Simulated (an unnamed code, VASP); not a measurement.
# One calculation of CrB2, two programs

File INCAR:

```
ALGO = Normal ; EDIFF = 1E-7
EDIFFG = -0.05 ; ENCUT = 500
GGA = CA ; GGA_COMPAT = F
IBRION = 2 ; ISIF = 3
ISMEAR = 0 ; ISPIN = 2
LASPH = T ; LCHARG = F
LMAXMIX = 4 ; LORBIT = 11
LREAL = F ; LWAVE = F
MAGMOM = 0.64 -0.64 0 0 0 0 ; NELM = 200
NELMIN = 4 ; NSW = 100
PREC = Accurate ; SIGMA = 0.1
```

File KPOINTS:

```
k-points
0
Gamma
  9 9 4
```

POSCAR

```
CrB2
1.0
    2.9700000000      0.0000000000      0.0000000000
   -1.4850000000      2.5720954490      0.0000000000
    0.0000000000      0.0000000000      6.1400000000
Cr B
2 4
Direct
    0.0000000000      0.0000000000      0.0000000000
    0.0000000000      0.0000000000      0.5000000000
    0.3333333330      0.6666666670      0.2500000000
    0.6666666670      0.3333333330      0.2500000000
    0.3333333330      0.6666666670      0.7500000000
    0.6666666670      0.3333333330      0.7500000000
```

Input for the unnamed code:

```yaml
crystal:
  lattice:
    - [2.97, 0.0, 0.0]
    - [-1.485, 2.572095449, 0.0]
    - [0.0, 0.0, 6.14]
  atoms:
    - { symbol: Cr, position: [0.0, 0.0, 0.0], spin: 0.64 }
    - { symbol: B, position: [0.333333333, 0.666666667, 0.25] }
    - { symbol: B, position: [0.666666667, 0.333333333, 0.25] }
    - { symbol: Cr, position: [0.0, 0.0, 0.5], spin: -0.64 }
    - { symbol: B, position: [0.333333333, 0.666666667, 0.75] }
    - { symbol: B, position: [0.666666667, 0.333333333, 0.75] }
basis:
  ecutwfc: 420
kpoints:
  mp_grid: { grid: [9, 9, 4] }
hamiltonian:
  xc: lda
  pseudopotentials: { kind: paw }
scf:
  occupations: { method: gaussian, width: 0.1 }
output:
  forces: true
  stress: true
  eigenvalues: true
  populations: true
magnetization:
  spin_polarized: true
relax:
  adjacent_minimum: "off"
  f_tol: 0.05
  max_steps: 80
  cell: { stress_tol: 0.5 }
```

Alike in both runs: task relaxation of cell and atoms; functional LDA; k mesh 9 × 9 × 4; occupations gaussian, width 0.1 eV; collinear spin.

|  | VASP | unnamed code |
| --- | --- | --- |
| version | VASP 6.6.1 | unnamed code |
| potentials or method | VASP PAW LDA potentials, release 64 (Cr_pv, B) | scalar-relativistic, plane waves, PAW |
| plane-wave cutoff (eV) | 500 | 420 |
| valence electrons in the cell | 36 | 40 |

```csv
,VASP,unnamed code,unnamed code less VASP
"gap on the k mesh at the Fermi level, each at its own relaxed structure (eV)",none,none,-
net moment per atom (μB),0.00,0.07,+0.073
size of the moment on the site where the two differ most (μB),0.00,0.19,+0.194
relaxed volume (Å³/atom),7.16,7.16,-0.004
```

LDA's correlation is that of Perdew and Zunger in VASP and of Perdew and Wang (1992) in the unnamed code. Site moments also hang on the region over which each program counts them. A gap of «none» marks a metal or a gap that the smearing closes. VASP's potentials hold 36 valence electrons a cell and the unnamed code's 40, so a difference there can come from the potentials and not from the codes. The unnamed code's warnings: anti translation declined, seeded moment not kept.

Noted on VASP's run: too few bands were computed for a metal, which touches its energy and stress.

Run times:

- unnamed code: 23 s of wall time on 4 threads of an Arm Neoverse V2, started by `dft run input.yaml --threads 4 --pin off --max-ram 10240MiB --backend cpu --events-out ev --progress --plain --runs-dir out`.

Each time is that of a single run on a host shared with other jobs, which can slow it. The unnamed code's time covers its whole relaxation, of 6 steps. The unnamed code was a development build.
